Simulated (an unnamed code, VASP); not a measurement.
# Ag2Pb: VASP beside the unnamed code

The input INCAR:

```
SYSTEM = Ag2Pb
ALGO     = Normal         ! electronic algorithm
EDIFF    = 1E-6           ! SCF threshold, eV
ENCUT    = 630            ! plane-wave cutoff, eV
GGA      = PE             ! functional
GGA_COMPAT= .False.      
ISIF     = 2              ! what is computed and relaxed
ISMEAR   = -1             ! smearing method
LASPH    = .True.         ! aspherical terms in the spheres
LCHARG   = .True.         ! write CHGCAR
LDAU     = .True.         ! DFT+U
LDAUJ    = 0 0          
LDAUL    = 2 -1           ! shell
LDAUPRINT= 1            
LDAUTYPE = 2            
LDAUU    = 2 0            ! U, eV
LELF     = .True.         ! ELF
LMAXMIX  = 4              ! l up to which the mixer works
LREAL    = .False.        ! projectors in reciprocal space
LVHAR    = .True.       
LWAVE    = .False.        ! write WAVECAR
NBANDS   = 33             ! bands
NELM     = 200            ! most SCF steps
PREC     = Accurate       ! precision mode
SIGMA    = 0.1            ! smearing width, eV
```

File KPOINTS:

```
k-points
0
Gamma
  5 5 5
  0 0 0
```

Contents of POSCAR:

```
Ag2Pb
1.0
    4.6473590000      0.0000000000      0.0000000000
   -2.3236800000      4.0247350000      0.0000000000
    0.0000000000      0.0000000000      4.0709840000
Ag Pb
2 1
Direct
    0.3333000000      0.6667000000      0.5000000000
    0.6666000000      0.3333000000      0.5000000000
    0.0000000000      0.0000000000      0.0000000000
```

Input for the unnamed code:

```yaml
crystal:
  lattice:
    - [4.647359, 0.0, 0.0]
    - [-2.32368, 4.024735, 0.0]
    - [0.0, 0.0, 4.070984]
  atoms:
    - { symbol: Ag, position: [0.3333, 0.6667, 0.5] }
    - { symbol: Ag, position: [0.6666, 0.3333, 0.5] }
    - { symbol: Pb, position: [0.0, 0.0, 0.0] }
  symmetry: { tolerance: 0.0003 }
kpoints:
  mp_grid: { grid: [5, 5, 5], shift: [0, 0, 0] }
magnetization:
  spin_polarized: false
scf:
  occupations: { method: fermi_dirac }
hamiltonian:
  pseudopotentials: { kind: paw }
  xc: pbe
  hubbard: { sites: [{ species: Ag, l: d, u_eff: 2.0 }], double_counting: fll }
basis:
  ecutwfc: 420
  ecutrho_ratio: 12
output:
  forces: true
  stress: true
  eigenvalues: true
```

Alike in both runs: task single point; functional PBE; k mesh 5 × 5 × 5; no spin polarisation; Hubbard terms Ag d U = 2.0 eV.

|  | VASP | unnamed code |
| --- | --- | --- |
| version | VASP 6.6.1 | unnamed code |
| potentials or method | VASP PAW PBE potentials, release 64 (Ag_sv_GW, Pb_d) | PAW plane waves |
| plane-wave cutoff (eV) | 630 | 420 |
| occupations | fermi-dirac, width 0.1 eV | fermi-dirac |
| valence electrons in the cell | 52 | 52 |

The unnamed code gave:

| Property | Result |
| --- | --- |
| gap on the k mesh at the Fermi level (eV) | none |
| pressure (GPa) | -0.6 |
| traceless stress, the component that is largest in VASP (GPa) | -3.52 |

Task: What did VASP give for the same quantities?

Result: gap on the k mesh at the Fermi level (eV): none; pressure (GPa): -1.1; traceless stress, the component that is largest in VASP (GPa): -3.47.

The programs project onto different local orbitals, so the same U acts differently, and such runs can settle in different states. A gap of «none» marks a metal or a gap that the smearing closes. The unnamed code's warnings: filled band counts differ across k points, structure snapped to symmetry.

Neither program's run includes spin-orbit coupling.

Run times:

- unnamed code: 3.4 s of wall time on 1 thread of an Intel Xeon Platinum 8488C (Sapphire Rapids), started by `dft run input.yaml --threads 1 --pin off --max-ram 2560MiB --backend cpu --events-out ev --progress --plain --runs-dir out`.

Each run was timed once on a host shared with other jobs, which can slow it. A time includes anything else that the run computed. The unnamed code was a development build. These times show the scale of the cost.
